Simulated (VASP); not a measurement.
# Ti3Al (P-6m2) in VASP: single point with PBEsol

Aim: the single point of Ti3Al with PBEsol.

All numbers are computed with VASP 6.6.1; they aren't measurements. Logs are shortened: lines on timing, memory, paths and dates and some standing lists are left out, and cuts for length are marked.

### 1 The cell of the first run

It takes space group P-6m2 (No. 187, hexagonal). Conventional cell: a = 2.928 Å, b = 2.928 Å, c = 9.226 Å, α = 90.00°, β = 90.00°, γ = 120.00°. Ti (site symmetry -6m2) has 12 Ti at 2.86 to 2.93 Å within 3.8 Å. Ti (site symmetry 3m) has 9 Ti at 2.86 to 2.93 Å and 3 Al at 2.86 Å within 3.8 Å. Al (site symmetry -6m2) has 6 Ti at 2.86 Å and 6 Al at 2.93 Å within 3.8 Å.

### 2 Single point, PBEsol

INCAR reads:

```
ALGO     = Normal         # electronic algorithm
EDIFF    = 1E-6           # SCF threshold, eV
ENCUT    = 500            # plane-wave cutoff, eV
GGA      = PS             # functional
GGA_COMPAT= False        
ISIF     = 2              # what is computed and relaxed
ISMEAR   = 0              # smearing method
LASPH    = True           # aspherical terms in the spheres
LCHARG   = True           # write CHGCAR
LELF     = True           # ELF
LREAL    = False          # projectors in reciprocal space
LVHAR    = True         
LWAVE    = False          # write WAVECAR
NBANDS   = 28             # bands
NELM     = 120            # most SCF steps
PREC     = Accurate       # precision mode
SIGMA    = 0.1            # smearing width, eV
```

KPOINTS reads:

```
k-points
0
Gamma
  6 6 2
```

POSCAR reads:

```
Ti3Al
1.0
    2.9275422229      0.0000000000      0.0000000000
   -1.4637711114      2.5353259357      0.0000000000
    0.0000000000      0.0000000000      9.2263620000
Ti Al
3 1
Direct
    0.6666666700      0.3333333300      0.0000000000
    0.3333333300      0.6666666700      0.7505940000
    0.3333333300      0.6666666700      0.2494060000
    0.6666666700      0.3333333300      0.5000000000
```

Potentials or basis: VASP PAW PBE potentials, release 64 (Ti_sv, Al).

Launch:

```bash
$ cat potpaw_PBE.64/Ti_sv/POTCAR potpaw_PBE.64/Al/POTCAR > POTCAR
$ mpirun -np 1 vasp_std > vasp.out
```

OUTCAR:

```text
EDIFF = 1E-6
   ENCUT = 500
   GGA = PS
   ISIF = 2
   ISMEAR = 0
   LASPH = True
   LREAL = False
   NELM = 120
   PREC = Accurate

 ion  position               nearest neighbor table
   1  0.667  0.333  0.000-   2 2.86   3 2.86   2 2.86   3 2.86   2 2.86   3 2.86
   2  0.333  0.667  0.751-   1 2.86   1 2.86   1 2.86   4 2.86   4 2.86   4 2.86
   3  0.333  0.667  0.249-   1 2.86   1 2.86   1 2.86   4 2.86   4 2.86   4 2.86
   4  0.667  0.333  0.500-   2 2.86   3 2.86   2 2.86   3 2.86   2 2.86   3 2.86

  LATTYP: Found a hexagonal cell.
 ALAT       =     2.9275422229
 C/A-ratio  =     3.1515726495

  Lattice vectors:

 A1 = (   2.9275422229,   0.0000000000,   0.0000000000)
 A2 = (  -1.4637711114,   2.5353259357,   0.0000000000)
 A3 = (   0.0000000000,   0.0000000000,   9.2263620000)

Analysis of symmetry for initial positions (statically):
=====================================================================
 Subroutine PRICEL returns:
 Original cell was already a primitive cell.

 Routine SETGRP: Setting up the symmetry group for a
 hexagonal supercell.

 Subroutine GETGRP returns: Found 12 space group operations
 (whereof 12 operations were pure point group operations)
 out of a pool of 24 trial point group operations.

The static configuration has the point symmetry D_3h.

Analysis of symmetry for dynamics (positions and initial velocities):
=====================================================================
 Subroutine PRICEL returns:
 Original cell was already a primitive cell.

 Routine SETGRP: Setting up the symmetry group for a
 hexagonal supercell.

 Subroutine GETGRP returns: Found 12 space group operations
 (whereof 12 operations were pure point group operations)
 out of a pool of 24 trial point group operations.

The dynamic configuration has the point symmetry D_3h.

 Subroutine INISYM returns: Found 12 space group operations
 (whereof 12 operations are pure point group operations),
 and found     1 'primitive' translations

----------------------------------------------------------------------------------------

                                     Primitive cell

  volume of cell :      68.4806

  direct lattice vectors                    reciprocal lattice vectors
     2.927542223  0.000000000  0.000000000     0.341583459  0.197213302  0.000000000
    -1.463771111  2.535325936  0.000000000     0.000000000  0.394426604  0.000000000
     0.000000000  0.000000000  9.226362000     0.000000000  0.000000000  0.108385082

  length of vectors
     2.927542223  2.927542223  9.226362000     0.394426604  0.394426604  0.108385082

  position of ions in fractional coordinates (direct lattice)
     0.666666670  0.333333330  0.000000000
     0.333333330  0.666666670  0.750594000
     0.333333330  0.666666670  0.249406000
     0.666666670  0.333333330  0.500000000

  ion indices of the primitive-cell ions
   primitive index   ion index
                 1           1
                 2           2
                 3           3
                 4           4

----------------------------------------------------------------------------------------

 KPOINTS: k-points

Automatic generation of k-mesh.
 Grid dimensions read from file:
 generate k-points for:    6    6    2

 Generating k-lattice:

  Cartesian coordinates                     Fractional coordinates (reciprocal lattice)
     0.056930577  0.032868884  0.000000000     0.166666667  0.000000000  0.000000000
     0.000000000  0.065737767  0.000000000     0.000000000  0.166666667  0.000000000
     0.000000000  0.000000000  0.054192541     0.000000000  0.000000000  0.500000000

  Length of vectors
     0.065737767  0.065737767  0.054192541

  Shift w.r.t. Gamma in fractional coordinates (k-lattice)
     0.000000000  0.000000000  0.000000000

 Subroutine IBZKPT returns following result:
 ===========================================

 Found     14 irreducible k-points:

 Following reciprocal coordinates:
            Coordinates               Weight
  0.000000  0.000000  0.000000      1.000000
  0.166667  0.000000  0.000000      6.000000
  0.333333  0.000000  0.000000      6.000000
  0.500000 -0.000000  0.000000      3.000000
  0.166667  0.166667  0.000000      6.000000
  0.333333  0.166667  0.000000     12.000000
  0.333333  0.333333  0.000000      2.000000
  0.000000  0.000000  0.500000      1.000000
  0.166667  0.000000  0.500000      6.000000
  0.333333  0.000000  0.500000      6.000000
  0.500000 -0.000000  0.500000      3.000000
  0.166667  0.166667  0.500000      6.000000
  0.333333  0.166667  0.500000     12.000000
  0.333333  0.333333  0.500000      2.000000
   k-points           NKPTS =     14   k-points in BZ     NKDIM =     14   number of bands    NBANDS=     28
   number of dos      NEDOS =    301   number of ions     NIONS =      4
   total plane-waves  NPLWV =  40320
   dimension x,y,z NGX =    24 NGY =   24 NGZ =   70
   dimension x,y,z NGXF=    48 NGYF=   48 NGZF=  140
   ions per type =               3   1
   NGX,Y,Z   is equivalent  to a cutoff of  13.63, 13.63, 12.61 a.u.
   NGXF,Y,Z  is equivalent  to a cutoff of  27.26, 27.26, 25.23 a.u.
 SYSTEM =  unknown system
   PREC   = accura    normal or accurate (medium, high low for compatibility)
   ISTART =      0    job   : 0-new  1-cont  2-samecut
   ICHARG =      2    charge: 1-file 2-atom 10-const
   ISPIN  =      1    spin polarized calculation?
   LNONCOLLINEAR =      F non collinear calculations
   LSORBIT =      F    spin-orbit coupling
   LASPH  =      T    aspherical Exc in radial PAW
   ENCUT  =  500.0 eV  36.75 Ry    6.06 a.u.   5.34  5.34 16.82*2*pi/ulx,y,z
   NELM   =    120;   NELMIN=  2; NELMDL= -5     # of ELM steps
   EDIFF  = 0.1E-05   stopping-criterion for ELM
   LREAL  =      F    real-space projection
   EDIFFG = 0.1E-04   stopping-criterion for IOM
   NSW    =      0    number of steps for IOM
   IBRION =     -1    ionic relax: 0-MD 1-quasi-New 2-CG
   NFREE  =      0    steps in history (QN), initial steepest desc. (CG)
   ISIF   =      2    stress and relaxation
   ISYM   =      2    0-nonsym 1-usesym 2-fastsym
   POTIM  = 0.5000    time-step for ionic-motion
   TEBEG  =    0.0;   TEEND  =   0.0 temperature during run
   PSTRESS=    0.0 pullay stress
   NELECT =      39.0000    total number of electrons
   NUPDOWN=      -1.0000    fix difference up-down
   EMIN   =  10.00;   EMAX   =-10.00  energy-range for DOS
   EFERMI =   0.00;   METHOD = LEGACY
   ISMEAR =     0;   SIGMA  =   0.10  broadening in eV -4-tet -1-fermi 0-gaus
   EFERMI_NEDOS =   21; number of points for ismear=-14 and -15
   IALGO  =     38    algorithm
   IMIX   =      4    mixing-type and parameters
     AMIX     =   0.40;   BMIX     =  1.00
     AMIX_MAG =   1.60;   BMIX_MAG =  1.00
  volume/ion in A,a.u.               =      17.12       115.53
  Fermi-wavevector in a.u.,A,eV,Ry     =   1.356981  2.564323 25.053746  1.841398
  Thomas-Fermi vector in A             =   2.483938
   LORBIT       =      0    0 simple, 1 ext, 2 COOP (PROOUT), +10 PAW based schemes
   GGA     = PS    functional components
   LHFCALC =     F    Hartree Fock is set to
   AEXX    =    0.0000 exact exchange contribution
   IVDW    =     0    specifies the selected vdW correction
   LEPSILON=     F    determine dielectric tensor
   LRPA    =     F    only Hartree local field effects (RPA)
 non-spin polarized calculation
 Gauss-broadening in eV      SIGMA  =   0.10
  energy-cutoff  :      500.00
  volume of cell :       68.48
 maximum number of plane-waves:      1774
 NGX is ok and might be reduce to    24

 number of electron      38.9999989 magnetization

 Free energy of the ion-electron system (eV)
  ---------------------------------------------------
  ext. energy  EPLUGINS =         0.00000000
  ---------------------------------------------------
  free energy    TOTEN  =       -29.62366400 eV

  energy without entropy =      -29.60945254  energy(sigma->0) =      -29.61655827

 E-fermi :   7.8820     XC(G=0): -11.3141

 val. band max:        7.8275718421   @ k =   0.5000  -0.0000   0.5000
 cond. band min:       7.8884881737   @ k =   0.3333   0.3333   0.5000
 fundamental gap:      0.0609163316
 Fermi energy:         7.8819550138

 k-point     1 :       0.0000    0.0000    0.0000
  band No.  band energies     occupation
      1     -48.6612      2.00000
      2     -48.5909      2.00000
      3     -48.5494      2.00000
      4     -25.2724      2.00000
      5     -25.0015      2.00000
      6     -24.7297      2.00000
[... 20 lines left out ...]
     27       9.9426      0.00000
     28      10.5645      0.00000

 k-point     2 :       0.1667    0.0000    0.0000
  band No.  band energies     occupation
      1     -48.6363      2.00000
      2     -48.5721      2.00000
      3     -48.5367      2.00000
      4     -25.2293      2.00000
      5     -25.0139      2.00000
      6     -24.8082      2.00000
[... 20 lines left out ...]
     27       9.8047      0.00000
     28      10.4318      0.00000

 k-point     3 :       0.3333    0.0000    0.0000
  band No.  band energies     occupation
      1     -48.5830      2.00000
      2     -48.5342      2.00000
      3     -48.5145      2.00000
      4     -25.1698      2.00000
      5     -25.1460      2.00000
      6     -25.0006      2.00000
[... 20 lines left out ...]
     27      10.6685      0.00000
     28      10.8263      0.00000

 k-point     4 :       0.5000   -0.0000    0.0000
  band No.  band energies     occupation
      1     -48.5525      2.00000
      2     -48.5152      2.00000
      3     -48.5070      2.00000
      4     -25.2503      2.00000
      5     -25.2160      2.00000
      6     -25.1103      2.00000
[... 268 lines left out ...]
     27      10.4696      0.00000
     28      10.8700      0.00000

 k-point    13 :       0.3333    0.1667    0.5000
  band No.  band energies     occupation
      1     -48.5527      2.00000
      2     -48.5153      2.00000
      3     -48.5068      2.00000
      4     -25.1897      2.00000
      5     -25.1673      2.00000
      6     -25.0630      2.00000
[... 20 lines left out ...]
     27      11.0432      0.00000
     28      11.2608      0.00000

 k-point    14 :       0.3333    0.3333    0.5000
  band No.  band energies     occupation
      1     -48.5347      2.00000
      2     -48.5058      2.00000
      3     -48.5057      2.00000
      4     -25.1344      2.00000
      5     -25.1169      2.00000
      6     -25.0845      2.00000
[... 20 lines left out ...]
     27      11.1318      0.00000
     28      11.2208      0.00000

------------------------ aborting loop because EDIFF is reached ----------------------------------------

  FORCE on cell =-STRESS in cart. coord.  units (eV):
  Direction    XX          YY          ZZ          XY          YZ          ZX
  --------------------------------------------------------------------------------------
  -------------------------------------------------------------------------------------
  Total       -1.5788330     -1.5788330     -1.3209972     -0.0000000     -0.0000000      0.0000000
  in kB      -36.9385046    -36.9385046    -30.9061577     -0.0000000     -0.0000000      0.0000000
  external PRESSURE =     -34.9277223 kB  Pullay stress =       0.0000000 kB

 VOLUME and BASIS-vectors are now :
 -----------------------------------------------------------------------------
  energy-cutoff  :      500.00
  volume of cell :       68.48
      direct lattice vectors                 reciprocal lattice vectors
     2.927542223  0.000000000  0.000000000     0.341583459  0.197213302  0.000000000
    -1.463771111  2.535325936  0.000000000     0.000000000  0.394426604  0.000000000
     0.000000000  0.000000000  9.226362000     0.000000000  0.000000000  0.108385082

 POSITION                                       TOTAL-FORCE (eV/Angst)
 -----------------------------------------------------------------------------------
      1.46377      0.84511      0.00000         0.000000     -0.000000      0.000000
     -0.00000      1.69022      6.92525         0.000000      0.000000      0.021453
     -0.00000      1.69022      2.30111         0.000000     -0.000000     -0.021453
      1.46377      0.84511      4.61318        -0.000000     -0.000000      0.000000
 -----------------------------------------------------------------------------------
    total drift:                                0.000028     -0.000016      0.000000

  FREE ENERGIE OF THE ION-ELECTRON SYSTEM (eV)
  ---------------------------------------------------
  free  energy   TOTEN  =       -29.6236640021 eV

  energy  without entropy=      -29.6094525424  energy(sigma->0) =      -29.61655827
```

Wall time 32 s (1 thread of Intel Xeon 8481C, shared host); peak memory 0.19 GiB.

What came out:

```
Free energy            : -29.6237 eV
Pressure               : -3.5 GPa
Largest force          : 0.021 eV/Å
Band gap on the k mesh : zero (an odd number of electrons rules out a gap without spin polarisation)
```

Forces on the atoms (eV/Å):
```
Ti   0.000  0.000  0.000
Ti   0.000  0.000  0.021
Ti   0.000  0.000 -0.021
Al   0.000  0.000  0.000
```

Levels at points of the mesh, in eV from the Fermi level:
```tsv
k point	band 18	band 19	band 20	band 21	band 22	band 23
(0.00, 0.00, 0.00)	0.46	0.70	0.78	0.78	0.89	0.89
(0.50, 0.00, 0.00)	-1.23	-0.65	-0.41	0.86	0.99	1.10
(0.00, 0.00, 0.50)	0.41	0.74	0.79	0.79	0.88	0.88
(0.50, 0.00, 0.50)	-1.22	-0.94	-0.05	0.82	0.86	1.03
```

Caveat: the k points lie up to 0.41 Å⁻¹ apart, too coarse for converged energies and pressures of a metal; the PAW data sets were made with another functional, which shifts forces and pressure a little.

The gap in the log of VASP goes by the Fermi energy; the results here count the filled bands.